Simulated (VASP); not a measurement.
# ZnO in VASP: further runs

The runs below take ZnO through single point, with PBE+D3(BJ).

Everything below comes from runs of VASP 6.6.1. Logs are shortened: lines on timing, memory, paths and dates and some standing lists are left out, and cuts for length are marked.

## (1) The cell of the first run

The cell holds a slab with vacuum, 4 atoms: a = 3.272 Å, b = 3.272 Å, c = 17.500 Å, α = 90.00°, β = 90.00°, γ = 120.00°.

## (2) Single point, PBE+D3(BJ) (layers slid over each other)

Contents of INCAR:

```
SYSTEM = ZnO
  PREC = Accurate
  ENCUT = 520
  EDIFF = 1E-6
  ISMEAR = 0
  SIGMA = 0.05
  LREAL = .FALSE.
  LASPH = .TRUE.
  NELM = 120
  ALGO = Normal
  ISIF = 2
  LWAVE = .FALSE.
  LCHARG = .TRUE.
  LDIPOL = .TRUE.
  IDIPOL = 3
  DIPOL = 0.5 0.5 0.377
  GGA = PE
  IVDW = 12
  LELF = .TRUE.
  LVHAR = .TRUE.
  LVACPOTAV = .TRUE.
  NBANDS = 26
  GGA_COMPAT = .FALSE.
  NELMDL = -8
```

Contents of KPOINTS:

```
regular mesh
0
G
  9 9 1
  0 0 0
```

Contents of POSCAR:

```
ZnO
1.0
    3.2718507653      0.0000000000      0.0000000000
   -1.6359253827      2.8335058801      0.0000000000
    0.0000000000      0.0000000000     17.5000000000
Zn O
2 2
Direct
    0.3333333333      0.6666666667      0.2571428571
    0.3333333333      1.0000000000      0.4971428571
    0.6666666667      0.3333333333      0.2571428571
    0.0000000000      1.3333333333      0.4971428571
```

Potentials or basis: VASP PAW PBE potentials, release 64 (Zn, O).

On the command line:

```
cat potpaw_PBE.64/Zn/POTCAR potpaw_PBE.64/O/POTCAR > POTCAR
mpirun -np 1 vasp_std > vasp.out
```

OUTCAR:

```text
SYSTEM = ZnO
   PREC = Accurate
   ENCUT = 520
   EDIFF = 1E-6
   ISMEAR = 0
   LREAL = .FALSE.
   LASPH = .TRUE.
   NELM = 120
   ISIF = 2
   GGA = PE
   IVDW = 12
   NELMDL = -8
 IVDW          = 12

 ion  position               nearest neighbor table
   1  0.333  0.667  0.257-   3 1.89   3 1.89   3 1.89
   2  0.333  0.000  0.497-   4 1.89   4 1.89   4 1.89
   3  0.667  0.333  0.257-   1 1.89   1 1.89   1 1.89
   4  0.000  0.333  0.497-   2 1.89   2 1.89   2 1.89

  LATTYP: Found a hexagonal cell.
 ALAT       =     3.2718507653
 C/A-ratio  =     5.3486547081

  Lattice vectors:

 A1 = (   3.2718507653,   0.0000000000,   0.0000000000)
 A2 = (  -1.6359253827,   2.8335058801,   0.0000000000)
 A3 = (   0.0000000000,   0.0000000000,  17.5000000000)

Analysis of symmetry for initial positions (statically):
=====================================================================
 Subroutine PRICEL returns:
 Original cell was already a primitive cell.

 Routine SETGRP: Setting up the symmetry group for a
 hexagonal supercell.

 Subroutine GETGRP returns: Found  2 space group operations
 (whereof  1 operations were pure point group operations)
 out of a pool of 24 trial point group operations.

The static configuration has the point symmetry C_1 .
 The point group associated with its full space group is S_2 .

Analysis of symmetry for dynamics (positions and initial velocities):
=====================================================================
 Subroutine PRICEL returns:
 Original cell was already a primitive cell.

 Routine SETGRP: Setting up the symmetry group for a
 hexagonal supercell.

 Subroutine GETGRP returns: Found  2 space group operations
 (whereof  1 operations were pure point group operations)
 out of a pool of 24 trial point group operations.

The dynamic configuration has the point symmetry C_1 .
 The point group associated with its full space group is S_2 .

 Subroutine INISYM returns: Found  2 space group operations
 (whereof  1 operations are pure point group operations),
 and found     1 'primitive' translations

----------------------------------------------------------------------------------------

                                     Primitive cell

  volume of cell :     162.2391

  direct lattice vectors                    reciprocal lattice vectors
     3.271850765  0.000000000  0.000000000     0.305637412  0.176459842  0.000000000
    -1.635925383  2.833505880  0.000000000     0.000000000  0.352919684  0.000000000
     0.000000000  0.000000000 17.500000000     0.000000000  0.000000000  0.057142857

  length of vectors
     3.271850765  3.271850765 17.500000000     0.352919684  0.352919684  0.057142857

  position of ions in fractional coordinates (direct lattice)
     0.333333333  0.666666667  0.257142857
     0.333333333  0.000000000  0.497142857
     0.666666667  0.333333333  0.257142857
     1.000000000  0.333333333  0.497142857

  ion indices of the primitive-cell ions
   primitive index   ion index
                 1           1
                 2           2
                 3           3
                 4           4

----------------------------------------------------------------------------------------

 KPOINTS: regular mesh

Automatic generation of k-mesh.
 Grid dimensions read from file:
 generate k-points for:    9    9    1

 Generating k-lattice:

  Cartesian coordinates                     Fractional coordinates (reciprocal lattice)
     0.033959712  0.019606649  0.000000000     0.111111111 -0.000000000  0.000000000
     0.000000000  0.039213298  0.000000000     0.000000000  0.111111111  0.000000000
     0.000000000  0.000000000  0.057142857     0.000000000  0.000000000  1.000000000

  Length of vectors
     0.039213298  0.039213298  0.057142857

  Shift w.r.t. Gamma in fractional coordinates (k-lattice)
     0.000000000  0.000000000  0.000000000

 Subroutine IBZKPT returns following result:
 ===========================================

 Found     41 irreducible k-points:

 Following reciprocal coordinates:
            Coordinates               Weight
  0.000000  0.000000  0.000000      1.000000
  0.111111  0.000000  0.000000      2.000000
  0.000000  0.111111  0.000000      2.000000
 -0.111111  0.111111  0.000000      2.000000
  0.222222 -0.000000  0.000000      2.000000
  0.000000  0.222222  0.000000      2.000000
[... 16 lines left out ...]
  0.333333  0.111111  0.000000      2.000000
 -0.111111  0.444444  0.000000      2.000000
 [... further k-points ...]
   k-points           NKPTS =     41   k-points in BZ     NKDIM =     41   number of bands    NBANDS=     26
   number of dos      NEDOS =    301   number of ions     NIONS =      4
   total plane-waves  NPLWV =  80640
   dimension x,y,z NGX =    24 NGY =   24 NGZ =  140
   dimension x,y,z NGXF=    48 NGYF=   48 NGZF=  280
   ions per type =               2   2
   NGX,Y,Z   is equivalent  to a cutoff of  12.19, 12.19, 13.30 a.u.
   NGXF,Y,Z  is equivalent  to a cutoff of  24.39, 24.39, 26.60 a.u.
 SYSTEM =  ZnO
   PREC   = accura    normal or accurate (medium, high low for compatibility)
   ISTART =      0    job   : 0-new  1-cont  2-samecut
   ICHARG =      2    charge: 1-file 2-atom 10-const
   ISPIN  =      1    spin polarized calculation?
   LNONCOLLINEAR =      F non collinear calculations
   LSORBIT =      F    spin-orbit coupling
   LASPH  =      T    aspherical Exc in radial PAW
   ENCUT  =  520.0 eV  38.22 Ry    6.18 a.u.   6.08  6.08 32.54*2*pi/ulx,y,z
   NELM   =    120;   NELMIN=  2; NELMDL= -8     # of ELM steps
   EDIFF  = 0.1E-05   stopping-criterion for ELM
   LREAL  =      F    real-space projection
   EDIFFG = 0.1E-04   stopping-criterion for IOM
   NSW    =      0    number of steps for IOM
   IBRION =     -1    ionic relax: 0-MD 1-quasi-New 2-CG
   NFREE  =      0    steps in history (QN), initial steepest desc. (CG)
   ISIF   =      2    stress and relaxation
   ISYM   =      2    0-nonsym 1-usesym 2-fastsym
   POTIM  = 0.5000    time-step for ionic-motion
   TEBEG  =    0.0;   TEEND  =   0.0 temperature during run
   PSTRESS=    0.0 pullay stress
   NELECT =      36.0000    total number of electrons
   NUPDOWN=      -1.0000    fix difference up-down
   EMIN   =  10.00;   EMAX   =-10.00  energy-range for DOS
   EFERMI =   0.00;   METHOD = LEGACY
   ISMEAR =     0;   SIGMA  =   0.05  broadening in eV -4-tet -1-fermi 0-gaus
   EFERMI_NEDOS =   21; number of points for ismear=-14 and -15
   IALGO  =     38    algorithm
   IMIX   =      4    mixing-type and parameters
     AMIX     =   0.40;   BMIX     =  1.00
     AMIX_MAG =   1.60;   BMIX_MAG =  1.00
  volume/ion in A,a.u.               =      40.56       273.71
  Fermi-wavevector in a.u.,A,eV,Ry     =   0.991114  1.872935 13.365108  0.982308
  Thomas-Fermi vector in A             =   2.122833
   LORBIT       =      0    0 simple, 1 ext, 2 COOP (PROOUT), +10 PAW based schemes
   GGA     = PE    functional components
   LHFCALC =     F    Hartree Fock is set to
   AEXX    =    0.0000 exact exchange contribution
   IVDW    =    12    specifies the selected vdW correction
   LEPSILON=     F    determine dielectric tensor
   LRPA    =     F    only Hartree local field effects (RPA)
 non-spin polarized calculation
 Gauss-broadening in eV      SIGMA  =   0.05
  energy-cutoff  :      520.00
  volume of cell :      162.24
 maximum number of plane-waves:      4400
   NGX = 13   NGY = 13   NGZ = 65

 number of electron      36.0000051 magnetization

 dipolmoment           0.000000      0.000000     -0.000003 electrons x Angstroem

 Free energy of the ion-electron system (eV)
  ---------------------------------------------------
  ext. energy  EPLUGINS =         0.00000000
  ---------------------------------------------------
  free energy    TOTEN  =       -16.96527778 eV

  energy without entropy =      -16.96527778  energy(sigma->0) =      -16.96527778

 E-fermi :  -3.1035     XC(G=0):  -4.2142

 val. band max:       -3.3181727467   @ k =   0.0000   0.0000   0.0000
 cond. band min:      -1.9679938123   @ k =   0.0000   0.0000   0.0000
 fundamental gap:      1.3501789345
 Fermi energy:        -3.1035366301

 k-point     1 :       0.0000    0.0000    0.0000
  band No.  band energies     occupation
      1     -20.8612      2.00000
      2     -20.8512      2.00000
      3      -9.4945      2.00000
      4      -9.4942      2.00000
      5      -9.4935      2.00000
      6      -9.4933      2.00000
[... 18 lines left out ...]
     25       4.0812      0.00000
     26       6.9099      0.00000

 k-point     2 :       0.1111    0.0000    0.0000
  band No.  band energies     occupation
      1     -20.8055      2.00000
      2     -20.7961      2.00000
      3      -9.5185      2.00000
      4      -9.5183      2.00000
      5      -9.4107      2.00000
      6      -9.4101      2.00000
[... 18 lines left out ...]
     25       4.2074      0.00000
     26       7.0027      0.00000

 k-point     3 :       0.0000    0.1111    0.0000
  band No.  band energies     occupation
      1     -20.8056      2.00000
      2     -20.7961      2.00000
      3      -9.5196      2.00000
      4      -9.5176      2.00000
      5      -9.4106      2.00000
      6      -9.4098      2.00000
[... 18 lines left out ...]
     25       4.2081      0.00000
     26       7.0013      0.00000

 k-point     4 :      -0.1111    0.1111    0.0000
  band No.  band energies     occupation
      1     -20.8055      2.00000
      2     -20.7961      2.00000
      3      -9.5188      2.00000
      4      -9.5175      2.00000
      5      -9.4108      2.00000
      6      -9.4105      2.00000
[... 18 lines left out ...]
     25       4.2079      0.00000
     26       6.9938      0.00000

 k-point     5 :       0.2222   -0.0000    0.0000
  band No.  band energies     occupation
      1     -20.6619      2.00000
      2     -20.6541      2.00000
      3      -9.5403      2.00000
      4      -9.5388      2.00000
      5      -9.1780      2.00000
      6      -9.1773      2.00000
[... 18 lines left out ...]
     25       4.8885      0.00000
     26       7.1309      0.00000

 k-point     6 :       0.0000    0.2222    0.0000
  band No.  band energies     occupation
      1     -20.6621      2.00000
      2     -20.6539      2.00000
      3      -9.5421      2.00000
      4      -9.5375      2.00000
      5      -9.1778      2.00000
      6      -9.1770      2.00000
[... 427 lines left out ...]
 k-point    21 :       0.1111    0.2222    0.0000
  band No.  band energies     occupation
      1     -20.5497      2.00000
      2     -20.5427      2.00000
      3      -9.5035      2.00000
      4      -9.4986      2.00000
      5      -8.9630      2.00000
      6      -8.9622      2.00000
[... 18 lines left out ...]
     25       5.5294      0.00000
     26       6.4793      0.00000

 k-point    22 :       0.3333   -0.1111    0.0000
  band No.  band energies     occupation
      1     -20.5494      2.00000
      2     -20.5431      2.00000
      3      -9.5015      2.00000
      4      -9.4994      2.00000
      5      -8.9635      2.00000
      6      -8.9626      2.00000
[... 18 lines left out ...]
     25       5.5375      0.00000
     26       6.3510      0.00000

 k-point    23 :       0.3333    0.1111    0.0000
  band No.  band energies     occupation
      1     -20.4083      2.00000
      2     -20.4039      2.00000
      3      -9.3514      2.00000
      4      -9.3495      2.00000
      5      -8.6421      2.00000
      6      -8.6410      2.00000
[... 18 lines left out ...]
     25       5.4803      0.00000
     26       5.8447      0.00000

 k-point    24 :      -0.1111    0.4444    0.0000
  band No.  band energies     occupation
      1     -20.4089      2.00000
      2     -20.4032      2.00000
      3      -9.3535      2.00000
      4      -9.3475      2.00000
      5      -8.6420      2.00000
      6      -8.6410      2.00000
[... 18 lines left out ...]
     25       5.5795      0.00000
     26       5.8600      0.00000

 [... further k-points ...]

------------------------ aborting loop because EDIFF is reached ----------------------------------------

 Edisp (eV)   -0.41528

 E8    (eV) :    -0.1604

  FORCE on cell =-STRESS in cart. coord.  units (eV):
  Direction    XX          YY          ZZ          XY          YZ          ZX
  --------------------------------------------------------------------------------------
  -------------------------------------------------------------------------------------
  Total       0.40824     0.37794    -0.37287    -0.01631     0.03771     0.02938
  in kB       4.03157     3.73232    -3.68221    -0.16104     0.37237     0.29019
  external pressure =        1.36 kB  Pullay stress =        0.00 kB

 VOLUME and BASIS-vectors are now :
 -----------------------------------------------------------------------------
  energy-cutoff  :      520.00
  volume of cell :      162.24
      direct lattice vectors                 reciprocal lattice vectors
     3.271850765  0.000000000  0.000000000     0.305637412  0.176459842  0.000000000
    -1.635925383  2.833505880  0.000000000     0.000000000  0.352919684  0.000000000
     0.000000000  0.000000000 17.500000000     0.000000000  0.000000000  0.057142857

 POSITION                                       TOTAL-FORCE (eV/Angst)
 -----------------------------------------------------------------------------------
     -0.00000      1.88900      4.50000         0.000112     -0.005343      0.068894
      1.09062      0.00000      8.70000        -0.000112      0.005343     -0.068894
      1.63593      0.94450      4.50000        -0.007094     -0.003641      0.008526
     -0.54531      0.94450      8.70000         0.007094      0.003641     -0.008526
 -----------------------------------------------------------------------------------
    total drift:                               -0.000000      0.000001     -0.000087

  FREE ENERGIE OF THE ION-ELECTRON SYSTEM (eV)
  ---------------------------------------------------
  free  energy   TOTEN  =       -17.3805583673 eV

  energy  without entropy=      -17.3805583673  energy(sigma->0) =      -17.38055837

 vacuum level on the upper side and lower side of the slab         1.853         1.853
```

Wall time 5.2 min (1 thread of Intel Xeon 8259CL, shared host); peak memory 0.37 GiB.

Results:

* Free energy: -17.3806 eV
* Largest force: 0.069 eV/Å
* Band gap on the k mesh: 1.35 eV
* Dispersion energy per atom: -0.104 eV

Forces on the atoms (eV/Å):
```
Zn   0.000 -0.005  0.069
Zn   0.000  0.005 -0.069
O   -0.007 -0.004  0.009
O    0.007  0.004 -0.009
```

Levels at points of the mesh, in eV from the valence-band top:
```csv
k point,band 15,band 16,band 17,band 18,band 19,band 20,band 21,band 22
"(0.00, 0.00, 0.00)",0.00,0.00,0.00,0.00,1.35,2.10,4.46,5.13
```

Caveat: the cell differs from its parent crystal (layers slid over each other).

## (3) Single point, PBE+D3(BJ) (layers slid over each other)

Contents of INCAR:

```
SYSTEM = ZnO
  PREC = Accurate
  ENCUT = 520
  EDIFF = 1E-6
  ISMEAR = 0
  SIGMA = 0.05
  LREAL = .False.
  LASPH = .True.
  NELM = 120
  ALGO = Normal
  ISIF = 2
  LWAVE = .False.
  LCHARG = .False.
  LDIPOL = .True.
  IDIPOL = 3
  DIPOL = 0.5 0.5 0.377
  GGA = PE
  IVDW = 12
  NBANDS = 26
  GGA_COMPAT = .False.
  NELMDL = -8
```

Contents of KPOINTS:

```
regular mesh
0
Gamma
  9 9 1
  0 0 0
```

Contents of POSCAR:

```
ZnO
1.0
    3.2718507653      0.0000000000      0.0000000000
   -1.6359253827      2.8335058801      0.0000000000
    0.0000000000      0.0000000000     17.5000000000
Zn O
2 2
Direct
    0.3333333333      0.6666666667      0.2571428571
    0.3333333333      0.8333333333      0.4971428571
    0.6666666667      0.3333333333      0.2571428571
    0.0000000000      1.1666666667      0.4971428571
```

Potentials or basis: VASP PAW PBE potentials, release 64 (Zn, O).

On the command line:

```
cat potpaw_PBE.64/Zn/POTCAR potpaw_PBE.64/O/POTCAR > POTCAR
mpirun -np 1 vasp_std > vasp.out
```

It took 5.3 min on 1 thread of Intel Xeon 8259CL, shared host; peak memory 0.37 GiB.

Results (log left out):

```
Free energy                : -17.3780 eV
Largest force              : 0.065 eV/Å
Band gap on the k mesh     : 1.35 eV
Dispersion energy per atom : -0.104 eV
```

Forces in eV/Å, atoms in the order of the input:
```
Zn   0.002 -0.004  0.065
Zn  -0.002  0.004 -0.065
O   -0.002 -0.001  0.007
O    0.002  0.001 -0.007
```

Levels at points of the mesh, in eV from the valence-band top:
```csv
k point,band 14,band 15,band 16,band 17,band 18,band 19,band 20,band 21,band 22,band 23
"(0.00, 0.00, 0.00)",-2.41,0.00,0.00,0.00,0.00,1.35,2.10,4.46,5.13,5.57
```

Caveat: the cell differs from its parent crystal (layers slid over each other).
